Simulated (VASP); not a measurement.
# CdF2 (R-3m) in VASP: a series of runs

The runs below take CdF2 through single point, relaxation of cell and atoms, with PBE.

Everything below comes from runs of VASP 6.6.1. Logs are shortened: lines on timing, memory, paths and dates and some standing lists are left out, and cuts for length are marked.

### 1 The cell of the first run

Symmetry: R-3m, No. 166, trigonal system. The conventional cell has a = 3.689 Å, b = 3.689 Å, c = 9.924 Å, α = 90.00°, β = 90.00°, γ = 120.00°. Cd (site symmetry -3m) has 2 F at 1.69 Å within 2.3 Å. Within 2.3 Å of F (site symmetry 3m) lie 1 Cd at 1.69 Å and 3 F at 2.13 Å.

### 2 Single point, PBE

INCAR reads:

```
  PREC = Accurate
  ENCUT = 520
  EDIFF = 1E-6
  ISMEAR = 0
  SIGMA = 0.1
  LREAL = False
  LASPH = True
  NELM = 100
  ALGO = Normal
  ISIF = 2
  LWAVE = False
  LCHARG = False
  GGA = PE
  NBANDS = 20
```

KPOINTS reads:

```
Automatic mesh
0
Gamma
  6 6 6
```

POSCAR reads:

```
CdF2
1.0
    1.8445472800      1.0649498700      3.3080235800
   -1.8445472800      1.0649498700      3.3080235800
    0.0000000000     -2.1298997400      3.3080235800
Cd F
1 2
Direct
    0.0000000000      0.0000000000      0.0000000000
    0.1707054200      0.1707054200      0.1707054200
    0.8292945800      0.8292945800      0.8292945800
```

Potentials or basis: VASP PAW PBE potentials, release 64 (Cd, F).

Started as:

```
> cat potpaw_PBE.64/Cd/POTCAR potpaw_PBE.64/F/POTCAR > POTCAR
> mpirun -np 1 vasp_std > vasp.out
```

OUTCAR:

```text
PREC = Accurate
   ENCUT = 520
   EDIFF = 1E-6
   ISMEAR = 0
   LREAL = False
   LASPH = True
   NELM = 100
   ISIF = 2
   GGA = PE

 ion  position               nearest neighbor table
   1  0.000  0.000  0.000-   2 1.69   3 1.69   3 2.67   3 2.67   2 2.67   2 2.67   3 2.67   2 2.67

   2  0.171  0.171  0.171-   1 1.69   1 2.67   1 2.67   1 2.67
   3  0.829  0.829  0.829-   1 1.69   1 2.67   1 2.67   1 2.67

  LATTYP: Found a trigonal (rhomboedric) cell.
 ALAT       =     3.9343986706
 COS(alpha) =     0.5604048924

  Lattice vectors:

 A1 = (   1.8445472800,   1.0649498700,   3.3080235800)
 A2 = (  -1.8445472800,   1.0649498700,   3.3080235800)
 A3 = (   0.0000000000,  -2.1298997400,   3.3080235800)

Analysis of symmetry for initial positions (statically):
=====================================================================
 Subroutine PRICEL returns:
 Original cell was already a primitive cell.

 Routine SETGRP: Setting up the symmetry group for a
 trigonal (rhombohedral) supercell.

 Subroutine GETGRP returns: Found 12 space group operations
 (whereof 12 operations were pure point group operations)
 out of a pool of 12 trial point group operations.

The static configuration has the point symmetry D_3d.

Analysis of symmetry for dynamics (positions and initial velocities):
=====================================================================
 Subroutine PRICEL returns:
 Original cell was already a primitive cell.

 Routine SETGRP: Setting up the symmetry group for a
 trigonal (rhombohedral) supercell.

 Subroutine GETGRP returns: Found 12 space group operations
 (whereof 12 operations were pure point group operations)
 out of a pool of 12 trial point group operations.

The dynamic configuration has the point symmetry D_3d.

 Subroutine INISYM returns: Found 12 space group operations
 (whereof 12 operations are pure point group operations),
 and found     1 'primitive' translations

----------------------------------------------------------------------------------------

                                     Primitive cell

  volume of cell :      38.9887

  direct lattice vectors                    reciprocal lattice vectors
     1.844547280  1.064949870  3.308023580     0.271069224  0.156501889  0.100765102
    -1.844547280  1.064949870  3.308023580    -0.271069224  0.156501889  0.100765102
     0.000000000 -2.129899740  3.308023580     0.000000000 -0.313003779  0.100765102

  length of vectors
     3.934398671  3.934398671  3.934398672     0.328823617  0.328823617  0.328823617

  position of ions in fractional coordinates (direct lattice)
     0.000000000  0.000000000  0.000000000
     0.170705420  0.170705420  0.170705420
     0.829294580  0.829294580  0.829294580

  ion indices of the primitive-cell ions
   primitive index   ion index
                 1           1
                 2           2
                 3           3

----------------------------------------------------------------------------------------

 KPOINTS: Automatic mesh

Automatic generation of k-mesh.
 Grid dimensions read from file:
 generate k-points for:    6    6    6

 Generating k-lattice:

  Cartesian coordinates                     Fractional coordinates (reciprocal lattice)
     0.045178204  0.026083648  0.016794184     0.166666667 -0.000000000  0.000000000
    -0.045178204  0.026083648  0.016794184    -0.000000000  0.166666667  0.000000000
     0.000000000 -0.052167296  0.016794184     0.000000000  0.000000000  0.166666667

  Length of vectors
     0.054803936  0.054803936  0.054803936

  Shift w.r.t. Gamma in fractional coordinates (k-lattice)
     0.000000000  0.000000000  0.000000000

 Subroutine IBZKPT returns following result:
 ===========================================

 Found     32 irreducible k-points:

 Following reciprocal coordinates:
            Coordinates               Weight
  0.000000  0.000000  0.000000      1.000000
  0.166667  0.000000  0.000000      6.000000
  0.333333  0.000000  0.000000      6.000000
  0.500000  0.000000  0.000000      3.000000
  0.166667  0.166667  0.000000      6.000000
  0.333333  0.166667  0.000000     12.000000
[... 16 lines left out ...]
  0.500000  0.500000  0.166667      6.000000
 -0.333333  0.500000  0.166667     12.000000
 [... further k-points ...]
   k-points           NKPTS =     32   k-points in BZ     NKDIM =     32   number of bands    NBANDS=     20
   number of dos      NEDOS =    301   number of ions     NIONS =      3
   total plane-waves  NPLWV =  27000
   dimension x,y,z NGX =    30 NGY =   30 NGZ =   30
   dimension x,y,z NGXF=    60 NGYF=   60 NGZF=   60
   ions per type =               1   2
   NGX,Y,Z   is equivalent  to a cutoff of  12.68, 12.68, 12.68 a.u.
   NGXF,Y,Z  is equivalent  to a cutoff of  25.35, 25.35, 25.35 a.u.
 SYSTEM =  unknown system
   PREC   = accura    normal or accurate (medium, high low for compatibility)
   ISTART =      0    job   : 0-new  1-cont  2-samecut
   ICHARG =      2    charge: 1-file 2-atom 10-const
   ISPIN  =      1    spin polarized calculation?
   LNONCOLLINEAR =      F non collinear calculations
   LSORBIT =      F    spin-orbit coupling
   LASPH  =      T    aspherical Exc in radial PAW
   ENCUT  =  520.0 eV  38.22 Ry    6.18 a.u.   7.32  7.32  7.32*2*pi/ulx,y,z
   NELM   =    100;   NELMIN=  2; NELMDL= -5     # of ELM steps
   EDIFF  = 0.1E-05   stopping-criterion for ELM
   LREAL  =      F    real-space projection
   EDIFFG = 0.1E-04   stopping-criterion for IOM
   NSW    =      0    number of steps for IOM
   IBRION =     -1    ionic relax: 0-MD 1-quasi-New 2-CG
   NFREE  =      0    steps in history (QN), initial steepest desc. (CG)
   ISIF   =      2    stress and relaxation
   ISYM   =      2    0-nonsym 1-usesym 2-fastsym
   POTIM  = 0.5000    time-step for ionic-motion
   TEBEG  =    0.0;   TEEND  =   0.0 temperature during run
   PSTRESS=    0.0 pullay stress
   NELECT =      26.0000    total number of electrons
   NUPDOWN=      -1.0000    fix difference up-down
   EMIN   =  10.00;   EMAX   =-10.00  energy-range for DOS
   EFERMI =   0.00;   METHOD = LEGACY
   ISMEAR =     0;   SIGMA  =   0.10  broadening in eV -4-tet -1-fermi 0-gaus
   EFERMI_NEDOS =   21; number of points for ismear=-14 and -15
   IALGO  =     38    algorithm
   IMIX   =      4    mixing-type and parameters
     AMIX     =   0.40;   BMIX     =  1.00
     AMIX_MAG =   1.60;   BMIX_MAG =  1.00
  volume/ion in A,a.u.               =      13.00        87.70
  Fermi-wavevector in a.u.,A,eV,Ry     =   1.430275  2.702829 27.833272  2.045688
  Thomas-Fermi vector in A             =   2.550138
   LORBIT       =      0    0 simple, 1 ext, 2 COOP (PROOUT), +10 PAW based schemes
   GGA     = PE    functional components
   LHFCALC =     F    Hartree Fock is set to
   AEXX    =    0.0000 exact exchange contribution
   IVDW    =     0    specifies the selected vdW correction
   LEPSILON=     F    determine dielectric tensor
   LRPA    =     F    only Hartree local field effects (RPA)
 non-spin polarized calculation
 Gauss-broadening in eV      SIGMA  =   0.10
  energy-cutoff  :      520.00
  volume of cell :       38.99
 maximum number of plane-waves:      1072
 NGX is ok and might be reduce to    30

 number of electron      26.0000002 magnetization

 Free energy of the ion-electron system (eV)
  ---------------------------------------------------
  ext. energy  EPLUGINS =         0.00000000
  ---------------------------------------------------
  free energy    TOTEN  =        -5.10442452 eV

  energy without entropy =       -5.10442452  energy(sigma->0) =       -5.10442452

 E-fermi :   0.7936     XC(G=0): -10.2562

 val. band max:        0.3601850832   @ k =  -0.1667   0.5000   0.1667
 cond. band min:       3.3258963323   @ k =   0.0000   0.0000   0.0000
 fundamental gap:      2.9657112491
 Fermi energy:         0.7936142404

 k-point     1 :       0.0000    0.0000    0.0000
  band No.  band energies     occupation
      1     -23.4379      2.00000
      2     -20.4686      2.00000
      3      -8.5712      2.00000
      4      -7.6955      2.00000
      5      -7.6955      2.00000
      6      -6.3303      2.00000
[... 12 lines left out ...]
     19      17.6909      0.00000
     20      17.6909      0.00000

 k-point     2 :       0.1667    0.0000    0.0000
  band No.  band energies     occupation
      1     -23.3111      2.00000
      2     -20.6369      2.00000
      3      -8.5118      2.00000
      4      -7.7551      2.00000
      5      -7.5287      2.00000
      6      -6.3557      2.00000
[... 12 lines left out ...]
     19      18.3250      0.00000
     20      18.5744      0.00000

 k-point     3 :       0.3333    0.0000    0.0000
  band No.  band energies     occupation
      1     -22.9993      2.00000
      2     -21.0261      2.00000
      3      -8.4803      2.00000
      4      -7.8761      2.00000
      5      -7.0479      2.00000
      6      -6.3369      2.00000
[... 12 lines left out ...]
     19      18.9137      0.00000
     20      19.9064      0.00000

 k-point     4 :       0.5000    0.0000    0.0000
  band No.  band energies     occupation
      1     -22.7898      2.00000
      2     -21.2730      2.00000
      3      -8.4975      2.00000
      4      -7.9366      2.00000
      5      -6.7546      2.00000
      6      -6.1990      2.00000
[... 12 lines left out ...]
     19      19.2683      0.00000
     20      19.5153      0.00000

 k-point     5 :       0.1667    0.1667    0.0000
  band No.  band energies     occupation
      1     -23.2571      2.00000
      2     -20.7005      2.00000
      3      -8.4534      2.00000
      4      -7.6239      2.00000
      5      -7.5172      2.00000
      6      -6.3843      2.00000
[... 12 lines left out ...]
     19      17.3413      0.00000
     20      18.9902      0.00000

 k-point     6 :       0.3333    0.1667    0.0000
  band No.  band energies     occupation
      1     -22.9853      2.00000
      2     -21.0339      2.00000
      3      -8.4361      2.00000
      4      -7.7182      2.00000
      5      -7.0528      2.00000
      6      -6.3771      2.00000
[... 12 lines left out ...]
     19      18.0148      0.00000
     20      19.7009      0.00000

 k-point     7 :       0.5000    0.1667    0.0000
  band No.  band energies     occupation
      1     -22.6926      2.00000
      2     -21.3770      2.00000
      3      -8.4544      2.00000
      4      -7.8354      2.00000
      5      -6.7768      2.00000
      6      -6.2113      2.00000
[... 12 lines left out ...]
     19      18.2048      0.00000
     20      20.2348      0.00000
[... 277 lines left out ...]
 k-point    20 :       0.5000    0.3333    0.1667
  band No.  band energies     occupation
      1     -22.6308      2.00000
      2     -21.4207      2.00000
      3      -8.3405      2.00000
      4      -7.4153      2.00000
      5      -6.8001      2.00000
      6      -6.3331      2.00000
[... 12 lines left out ...]
     19      18.6353      0.00000
     20      19.7563      0.00000

 k-point    21 :      -0.3333    0.3333    0.1667
  band No.  band energies     occupation
      1     -22.4238      2.00000
      2     -21.6604      2.00000
      3      -8.3241      2.00000
      4      -7.5560      2.00000
      5      -7.0175      2.00000
      6      -6.4131      2.00000
[... 12 lines left out ...]
     19      18.9872      0.00000
     20      20.3583      0.00000

 k-point    22 :      -0.1667    0.3333    0.1667
  band No.  band energies     occupation
      1     -22.6937      2.00000
      2     -21.3755      2.00000
      3      -8.3718      2.00000
      4      -7.7172      2.00000
      5      -7.1026      2.00000
      6      -6.4391      2.00000
[... 12 lines left out ...]
     19      18.7737      0.00000
     20      19.9234      0.00000

 k-point    23 :       0.5000    0.5000    0.1667
  band No.  band energies     occupation
      1     -22.3559      2.00000
      2     -21.7166      2.00000
      3      -8.3987      2.00000
      4      -7.2975      2.00000
      5      -6.7222      2.00000
      6      -6.3489      2.00000
[... 12 lines left out ...]
     19      18.8728      0.00000
     20      20.9765      0.00000

 k-point    24 :      -0.3333    0.5000    0.1667
  band No.  band energies     occupation
      1     -22.1115      2.00000
      2     -21.9799      2.00000
      3      -8.3785      2.00000
      4      -7.4734      2.00000
      5      -6.8414      2.00000
      6      -6.3814      2.00000
[... 12 lines left out ...]
     19      18.9191      0.00000
     20      20.6811      0.00000

 [... further k-points ...]

------------------------ aborting loop because EDIFF is reached ----------------------------------------

  FORCE on cell =-STRESS in cart. coord.  units (eV):
  Direction    XX          YY          ZZ          XY          YZ          ZX
  --------------------------------------------------------------------------------------
  -------------------------------------------------------------------------------------
  Total        8.5605822      8.5605822     36.5693385      0.0000000      0.0000000      0.0000000
  in kB      351.7831892    351.7831901   1502.7574266      0.0000000      0.0000000      0.0000000
  external PRESSURE =     735.4412686 kB  Pullay stress =       0.0000000 kB

 VOLUME and BASIS-vectors are now :
 -----------------------------------------------------------------------------
  energy-cutoff  :      520.00
  volume of cell :       38.99
      direct lattice vectors                 reciprocal lattice vectors
     1.844547280  1.064949870  3.308023580     0.271069224  0.156501889  0.100765102
    -1.844547280  1.064949870  3.308023580    -0.271069224  0.156501889  0.100765102
     0.000000000 -2.129899740  3.308023580     0.000000000 -0.313003779  0.100765102

 POSITION                                       TOTAL-FORCE (eV/Angst)
 -----------------------------------------------------------------------------------
      0.00000      0.00000      0.00000         0.000000     -0.000000      0.000000
      0.00000      0.00000      1.69409         0.000000      0.000000     11.506803
      0.00000      0.00000      8.22998         0.000000     -0.000000    -11.506803
 -----------------------------------------------------------------------------------
    total drift:                               -0.000000     -0.000000      0.000000

  FREE ENERGIE OF THE ION-ELECTRON SYSTEM (eV)
  ---------------------------------------------------
  free  energy   TOTEN  =        -5.1044245229 eV

  energy  without entropy=       -5.1044245229  energy(sigma->0) =       -5.10442452
```

Wall time 14 s (1 thread of Intel Xeon 6975P-C (Granite Rapids), shared host); peak memory 0.17 GiB.

Results:

| Item | Value |
| --- | --- |
| Free energy | -5.1044 eV |
| Pressure | 73.5 GPa |
| Largest force | 11.507 eV/Å |
| Band gap on the k mesh | 2.97 eV (least direct gap 3.74 eV) |

Forces in eV/Å, atoms in the order of the input:
```
Cd    0.000   0.000   0.000
F     0.000   0.000  11.507
F     0.000   0.000 -11.507
```

Stress tensor (GPa, compression positive):
```
 35.18   0.00   0.00
  0.00  35.18   0.00
  0.00   0.00 150.28
```

Levels at points of the mesh, in eV from the valence-band top:
| k point | band 9 | band 10 | band 11 | band 12 | band 13 | band 14 | band 15 | band 16 | band 17 | band 18 |
| --- | --- | --- | --- | --- | --- | --- | --- | --- | --- | --- |
| (0.00, 0.00, 0.00) | -2.24 | -2.24 | -1.38 | -1.38 | -0.92 | 2.97 | 12.25 | 12.25 | 14.55 | 14.78 |
| (0.50, 0.00, 0.00) | -4.00 | -2.47 | -1.89 | -0.64 | -0.20 | 5.49 | 6.47 | 9.47 | 14.54 | 15.27 |
| (0.50, 0.50, 0.00) | -3.90 | -3.21 | -1.73 | -1.47 | -0.02 | 5.24 | 8.29 | 11.26 | 11.60 | 14.96 |
| (0.50, 0.50, 0.50) | -4.40 | -4.40 | -2.97 | -0.53 | -0.53 | 7.25 | 8.53 | 13.94 | 13.94 | 16.00 |

Caveat: the stress differs along the axes, from 35 to 150 GPa; forces of over 1 eV/Å act on the atoms, so gaps and moduli don't describe the material at rest. A k mesh can miss the band edges.

(Continued in part 2 of 2.)
